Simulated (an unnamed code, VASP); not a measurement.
# KReSe2: VASP beside the unnamed code

Contents of INCAR:

```
PREC = Accurate ; ENCUT = 520
EDIFF = 1E-7 ; ISMEAR = -1
SIGMA = 0.05 ; LREAL = F
LASPH = T ; NELM = 100
ALGO = Normal ; ISIF = 2
LWAVE = F ; LCHARG = F
GGA = PE ; NBANDS = 22
```

File KPOINTS:

```
regular mesh
0
Gamma
  8 8 8
```

The input POSCAR:

```
KReSe2
1.0
    1.9905365040      1.1492367872      7.2264070883
   -1.9905365040      1.1492367872      7.2264070883
    0.0000000000     -2.2984735745      7.2264070883
K Re Se
1 1 2
Direct
    0.5000000000      0.5000000000      0.5000000000
    0.0000000000      0.0000000000      0.0000000000
    0.2667000000      0.2667000000      0.2667000000
    0.7333000000      0.7333000000      0.7333000000
```

input.yaml

```yaml
crystal:
  lattice:
    - [1.990536504, 1.1492367872, 7.2264070883]
    - [-1.990536504, 1.1492367872, 7.2264070883]
    - [0.0, -2.2984735745, 7.2264070883]
  atoms:
    - { symbol: K, position: [0.5, 0.5, 0.5] }
    - { symbol: Re, position: [0.0, 0.0, 0.0] }
    - { symbol: Se, position: [0.2667, 0.2667, 0.2667] }
    - { symbol: Se, position: [0.7333, 0.7333, 0.7333] }
hamiltonian:
  xc: pbe
  pseudopotentials: { kind: paw }
kpoints:
  mp_grid: { grid: [8, 8, 8] }
scf:
  occupations: { method: fermi_dirac, width: 0.05 }
output:
  forces: true
  stress: true
  eigenvalues: true
```

Alike in both runs: task single point; functional PBE; k mesh 8 × 8 × 8; occupations fermi-dirac, width 0.05 eV; no spin polarisation.

|  | VASP | unnamed code |
| --- | --- | --- |
| version | VASP 6.6.1 | unnamed code |
| potentials or method | VASP PAW PBE potentials, release 64 (K_sv, Re, Se) | unnamed-code PAW |
| plane-wave cutoff (eV) | 520 | 420 |
| valence electrons in the cell | 28 | 56 |

```tsv
	VASP	unnamed code	unnamed code less VASP
gap on the k mesh at the Fermi level (eV)	none	none	-
pressure (GPa)	-6.9	-6.9	-0.05
traceless stress, the component that is largest in VASP (GPa)	0.09	0.09	-0.003
rms of the force components (eV/Å)	0.814	0.808	-0.0061
```

Atom by atom the forces differ by 0.006 eV/Å (rms over components). A gap of «none» marks a metal or a gap that the smearing closes. VASP's potentials hold 28 valence electrons a cell and the unnamed code's 56, so a difference there can come from the potentials and not from the codes.

Neither program's run includes spin-orbit coupling.

Time and hardware:

- unnamed code: 6.1 s of wall time on 2 threads of an Arm Neoverse V2, started by `dft run input.yaml --threads 2 --pin off --max-ram 5120MiB --backend cpu --events-out ev --progress --plain --runs-dir out`.

Each time is that of a single run on a host shared with other jobs, which can slow it. A run may also have computed things that aren't shown. The unnamed code was a development build. These times show the scale of the cost.
